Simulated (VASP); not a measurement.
# SnO2 (Pnnm) in VASP: a series of runs

The runs below take SnO2 through single point, with revPBE, PBEsol.

Everything below comes from runs of VASP 6.6.1. Logs are shortened: lines on timing, memory, paths and dates and some standing lists are left out, and cuts for length are marked.

## (1) The cell of the first run

The typed cell holds 6 atoms: a = 5.095 Å, b = 5.097 Å, c = 2.906 Å, α = 90.00°, β = 90.00°, γ = 90.00°.

## (2) Single point, revPBE

Input file INCAR:

```
PREC = Accurate ; ENCUT = 600
EDIFF = 1E-6 ; ISMEAR = -5
SIGMA = 0.05 ; LREAL = False
LASPH = True ; NELM = 120
ALGO = Normal ; ISIF = 2
LWAVE = False ; LCHARG = True
GGA = RE ; LELF = True
LVHAR = True ; NBANDS = 35
GGA_COMPAT = False
```

Input file KPOINTS:

```
Automatic mesh
0
Gamma
  6 6 10
```

Input file POSCAR:

```
SnO2
1.0
    5.0951963195      0.0000000000      0.0000000000
    0.0000000000      5.0971492698      0.0000000000
    0.0000000000      0.0000000000      2.9056623593
Sn O
2 4
Direct
    0.5000000000      0.5000000000      0.5000000000
    0.0000000000      0.0000000000      0.0000000000
    0.3064962475      0.3066616298      0.0000000000
    0.8064962475      0.1933383702      0.5000000000
    0.1935037525      0.8066616298      0.5000000000
    0.6935037525      0.6933383702      0.0000000000
```

Potentials or basis: VASP PAW PBE potentials, release 64 (Sn_d, O).

Run with:

```sh
$ cat potpaw_PBE.64/Sn_d/POTCAR potpaw_PBE.64/O/POTCAR > POTCAR
$ mpirun -np 1 vasp_std > vasp.out
```

OUTCAR:

```text
PREC = Accurate
   ENCUT = 600
   EDIFF = 1E-6
   ISMEAR = -5
   LREAL = False
   LASPH = True
   NELM = 120
   ISIF = 2
   GGA = RE

 ion  position               nearest neighbor table
   1  0.500  0.500  0.500-   3 2.01   6 2.01   3 2.01   6 2.01   5 2.21   4 2.21
   2  0.000  0.000  0.000-   4 2.01   5 2.01   4 2.01   5 2.01   3 2.21   6 2.21
   3  0.306  0.307  0.000-   1 2.01   1 2.01   2 2.21
   4  0.806  0.193  0.500-   2 2.01   2 2.01   1 2.21
   5  0.194  0.807  0.500-   2 2.01   2 2.01   1 2.21
   6  0.694  0.693  0.000-   1 2.01   1 2.01   2 2.21

  LATTYP: Found a simple orthorhombic cell.
 ALAT       =     2.9056623593
 B/A-ratio  =     1.7535403944
 C/A-ratio  =     1.7542125132

  Lattice vectors:

 A1 = (   0.0000000000,   0.0000000000,   2.9056623593)
 A2 = (   5.0951963195,   0.0000000000,   0.0000000000)
 A3 = (   0.0000000000,   5.0971492698,   0.0000000000)

Analysis of symmetry for initial positions (statically):
=====================================================================
 Subroutine PRICEL returns:
 Original cell was already a primitive cell.

 Routine SETGRP: Setting up the symmetry group for a
 simple orthorhombic supercell.

 Subroutine GETGRP returns: Found  8 space group operations
 (whereof  4 operations were pure point group operations)
 out of a pool of  8 trial point group operations.

The static configuration has the point symmetry C_2h.
 The point group associated with its full space group is D_2h.

Analysis of symmetry for dynamics (positions and initial velocities):
=====================================================================
 Subroutine PRICEL returns:
 Original cell was already a primitive cell.

 Routine SETGRP: Setting up the symmetry group for a
 simple orthorhombic supercell.

 Subroutine GETGRP returns: Found  8 space group operations
 (whereof  4 operations were pure point group operations)
 out of a pool of  8 trial point group operations.

The dynamic configuration has the point symmetry C_2h.
 The point group associated with its full space group is D_2h.

 Subroutine INISYM returns: Found  8 space group operations
 (whereof  4 operations are pure point group operations),
 and found     1 'primitive' translations

----------------------------------------------------------------------------------------

                                     Primitive cell

  volume of cell :      75.4629

  direct lattice vectors                    reciprocal lattice vectors
     5.095196320  0.000000000  0.000000000     0.196263291  0.000000000  0.000000000
     0.000000000  5.097149270  0.000000000     0.000000000  0.196188094  0.000000000
     0.000000000  0.000000000  2.905662359     0.000000000  0.000000000  0.344155609

  length of vectors
     5.095196320  5.097149270  2.905662359     0.196263291  0.196188094  0.344155609

  position of ions in fractional coordinates (direct lattice)
     0.500000000  0.500000000  0.500000000
     0.000000000  0.000000000  0.000000000
     0.306496248  0.306661630  0.000000000
     0.806496248  0.193338370  0.500000000
     0.193503752  0.806661630  0.500000000
     0.693503752  0.693338370  0.000000000

  ion indices of the primitive-cell ions
   primitive index   ion index
                 1           1
                 2           2
                 3           3
                 4           4
                 5           5
                 6           6

----------------------------------------------------------------------------------------

 KPOINTS: Automatic mesh

Automatic generation of k-mesh.
 Grid dimensions read from file:
 generate k-points for:    6    6   10

 Generating k-lattice:

  Cartesian coordinates                     Fractional coordinates (reciprocal lattice)
     0.032710549  0.000000000  0.000000000     0.166666667  0.000000000  0.000000000
     0.000000000  0.032698016  0.000000000     0.000000000  0.166666667  0.000000000
     0.000000000  0.000000000  0.034415561     0.000000000  0.000000000  0.100000000

  Length of vectors
     0.032710549  0.032698016  0.034415561

  Shift w.r.t. Gamma in fractional coordinates (k-lattice)
     0.000000000  0.000000000  0.000000000

 TETIRR: Found   1080 inequivalent tetrahedra from     2160

 Subroutine IBZKPT returns following result:
 ===========================================

 Found     96 irreducible k-points:

 Following reciprocal coordinates:
            Coordinates               Weight
  0.000000  0.000000  0.000000      1.000000
  0.166667  0.000000  0.000000      2.000000
  0.333333  0.000000  0.000000      2.000000
  0.500000  0.000000  0.000000      1.000000
  0.000000  0.166667  0.000000      2.000000
  0.166667  0.166667  0.000000      4.000000
[... 16 lines left out ...]
  0.333333  0.166667  0.100000      8.000000
  0.500000  0.166667  0.100000      4.000000
 [... further k-points ...]
   k-points           NKPTS =     96   k-points in BZ     NKDIM =     96   number of bands    NBANDS=     35
   number of dos      NEDOS =    301   number of ions     NIONS =      6
   total plane-waves  NPLWV =  42336
   dimension x,y,z NGX =    42 NGY =   42 NGZ =   24
   dimension x,y,z NGXF=    84 NGYF=   84 NGZF=   48
   ions per type =               2   4
   NGX,Y,Z   is equivalent  to a cutoff of  13.70, 13.70, 13.73 a.u.
   NGXF,Y,Z  is equivalent  to a cutoff of  27.41, 27.40, 27.46 a.u.
 SYSTEM =  unknown system
   PREC   = accura    normal or accurate (medium, high low for compatibility)
   ISTART =      0    job   : 0-new  1-cont  2-samecut
   ICHARG =      2    charge: 1-file 2-atom 10-const
   ISPIN  =      1    spin polarized calculation?
   LNONCOLLINEAR =      F non collinear calculations
   LSORBIT =      F    spin-orbit coupling
   LASPH  =      T    aspherical Exc in radial PAW
   ENCUT  =  600.0 eV  44.10 Ry    6.64 a.u.  10.18 10.18  5.80*2*pi/ulx,y,z
   NELM   =    120;   NELMIN=  2; NELMDL= -5     # of ELM steps
   EDIFF  = 0.1E-05   stopping-criterion for ELM
   LREAL  =      F    real-space projection
   EDIFFG = 0.1E-04   stopping-criterion for IOM
   NSW    =      0    number of steps for IOM
   IBRION =     -1    ionic relax: 0-MD 1-quasi-New 2-CG
   NFREE  =      0    steps in history (QN), initial steepest desc. (CG)
   ISIF   =      2    stress and relaxation
   ISYM   =      2    0-nonsym 1-usesym 2-fastsym
   POTIM  = 0.5000    time-step for ionic-motion
   TEBEG  =    0.0;   TEEND  =   0.0 temperature during run
   PSTRESS=    0.0 pullay stress
   NELECT =      52.0000    total number of electrons
   NUPDOWN=      -1.0000    fix difference up-down
   EMIN   =  10.00;   EMAX   =-10.00  energy-range for DOS
   EFERMI =   0.00;   METHOD = LEGACY
   ISMEAR =    -5;   SIGMA  =   0.05  broadening in eV -4-tet -1-fermi 0-gaus
   EFERMI_NEDOS =   21; number of points for ismear=-14 and -15
   IALGO  =     38    algorithm
   IMIX   =      4    mixing-type and parameters
     AMIX     =   0.40;   BMIX     =  1.00
     AMIX_MAG =   1.60;   BMIX_MAG =  1.00
  volume/ion in A,a.u.               =      12.58        84.87
  Fermi-wavevector in a.u.,A,eV,Ry     =   1.445988  2.732522 28.448182  2.090882
  Thomas-Fermi vector in A             =   2.564108
   LORBIT       =      0    0 simple, 1 ext, 2 COOP (PROOUT), +10 PAW based schemes
   GGA     = RE    functional components
   LHFCALC =     F    Hartree Fock is set to
   AEXX    =    0.0000 exact exchange contribution
   IVDW    =     0    specifies the selected vdW correction
   LEPSILON=     F    determine dielectric tensor
   LRPA    =     F    only Hartree local field effects (RPA)
 non-spin polarized calculation
 Fermi weights with tetrahedron method with Bloechl corrections
  energy-cutoff  :      600.00
  volume of cell :       75.46
 maximum number of plane-waves:      2559
 NGX is ok and might be reduce to    42

 number of electron      51.9999999 magnetization

 Free energy of the ion-electron system (eV)
  ---------------------------------------------------
  ext. energy  EPLUGINS =         0.00000000
  ---------------------------------------------------
  free energy    TOTEN  =       -34.27698785 eV

  energy without entropy =      -34.27698785  energy(sigma->0) =      -34.27698785

 E-fermi :   5.4718     XC(G=0): -10.6935

 val. band max:        5.4685225894   @ k =   0.0000   0.0000   0.0000
 cond. band min:       6.8339110077   @ k =   0.0000   0.0000   0.0000
 fundamental gap:      1.3653884183
 Fermi energy:         5.4718473671

 k-point     1 :       0.0000    0.0000    0.0000
  band No.  band energies     occupation
      1     -15.7573      2.00000
      2     -15.3298      2.00000
      3     -14.7143      2.00000
      4     -14.6045      2.00000
      5     -14.6044      2.00000
      6     -14.5398      2.00000
[... 27 lines left out ...]
     34      17.7747      0.00000
     35      17.9978      0.00000

 k-point     2 :       0.1667    0.0000    0.0000
  band No.  band energies     occupation
      1     -15.7306      2.00000
      2     -15.3581      2.00000
      3     -14.7089      2.00000
      4     -14.6034      2.00000
      5     -14.6033      2.00000
      6     -14.5561      2.00000
[... 27 lines left out ...]
     34      17.8105      0.00000
     35      18.1517      0.00000

 k-point     3 :       0.3333    0.0000    0.0000
  band No.  band energies     occupation
      1     -15.6554      2.00000
      2     -15.4380      2.00000
      3     -14.6917      2.00000
      4     -14.6100      2.00000
      5     -14.6011      2.00000
      6     -14.6011      2.00000
[... 27 lines left out ...]
     34      17.8224      0.00000
     35      18.6699      0.00000
[... 723 lines left out ...]
 k-point    23 :       0.3333    0.1667    0.1000
  band No.  band energies     occupation
      1     -15.5726      2.00000
      2     -15.3783      2.00000
      3     -14.7801      2.00000
      4     -14.7707      2.00000
      5     -14.6541      2.00000
      6     -14.5893      2.00000
[... 27 lines left out ...]
     34      17.8621      0.00000
     35      18.1175      0.00000

 k-point    24 :       0.5000    0.1667    0.1000
  band No.  band energies     occupation
      1     -15.4798      2.00000
      2     -15.4798      2.00000
      3     -14.7774      2.00000
      4     -14.7774      2.00000
      5     -14.6252      2.00000
      6     -14.6252      2.00000
[... 27 lines left out ...]
     34      17.7622      0.00000
     35      18.6084      0.00000

 [... further k-points ...]

------------------------ aborting loop because EDIFF is reached ----------------------------------------

  FORCE on cell =-STRESS in cart. coord.  units (eV):
  Direction    XX          YY          ZZ          XY          YZ          ZX
  --------------------------------------------------------------------------------------
  -------------------------------------------------------------------------------------
  Total       -0.1552336     -0.1681038     18.7861158      0.0000000      0.0000000      0.0000000
  in kB       -3.2958145     -3.5690671    398.8541871      0.0000000      0.0000000      0.0000000
  external PRESSURE =     130.6631018 kB  Pullay stress =       0.0000000 kB

 VOLUME and BASIS-vectors are now :
 -----------------------------------------------------------------------------
  energy-cutoff  :      600.00
  volume of cell :       75.46
      direct lattice vectors                 reciprocal lattice vectors
     5.095196320  0.000000000  0.000000000     0.196263291  0.000000000  0.000000000
     0.000000000  5.097149270  0.000000000     0.000000000  0.196188094  0.000000000
     0.000000000  0.000000000  2.905662359     0.000000000  0.000000000  0.344155609

 POSITION                                       TOTAL-FORCE (eV/Angst)
 -----------------------------------------------------------------------------------
      2.54760      2.54857      1.45283         0.000000      0.000000      0.000000
      0.00000      0.00000      0.00000         0.000000      0.000000      0.000000
      1.56166      1.56310      0.00000        -0.296693     -0.296468      0.000000
      4.10926      0.98547      1.45283        -0.296693      0.296468      0.000000
      0.98594      4.11167      1.45283         0.296693     -0.296468     -0.000000
      3.53354      3.53405      0.00000         0.296693      0.296468     -0.000000
 -----------------------------------------------------------------------------------
    total drift:                                0.000000     -0.000000     -0.000000

  FREE ENERGIE OF THE ION-ELECTRON SYSTEM (eV)
  ---------------------------------------------------
  free  energy   TOTEN  =       -34.2769878454 eV

  energy  without entropy=      -34.2769878454  energy(sigma->0) =      -34.27698785
```

Wall time 3.7 min (1 thread of Oxide Virtual Turin-like, shared host); peak memory 0.34 GiB.

Results:

```yaml
Free_energy: -34.2770 eV
Pressure: 13.1 GPa
Largest_force: 0.419 eV/Å
Band_gap_on_the_k_mesh: 1.37 eV
```

Forces in eV/Å, atoms in the order of the input:
```
Sn   0.000  0.000  0.000
Sn   0.000  0.000  0.000
O   -0.297 -0.296  0.000
O   -0.297  0.296  0.000
O    0.297 -0.296  0.000
O    0.297  0.296  0.000
```

Caveat: the stress differs along the axes, from -0 to 40 GPa; the PAW data sets were made with another functional, which shifts forces and pressure a little; spin-orbit coupling is left out, which moves the levels of the heavy elements.

[end of part 1 of 2]
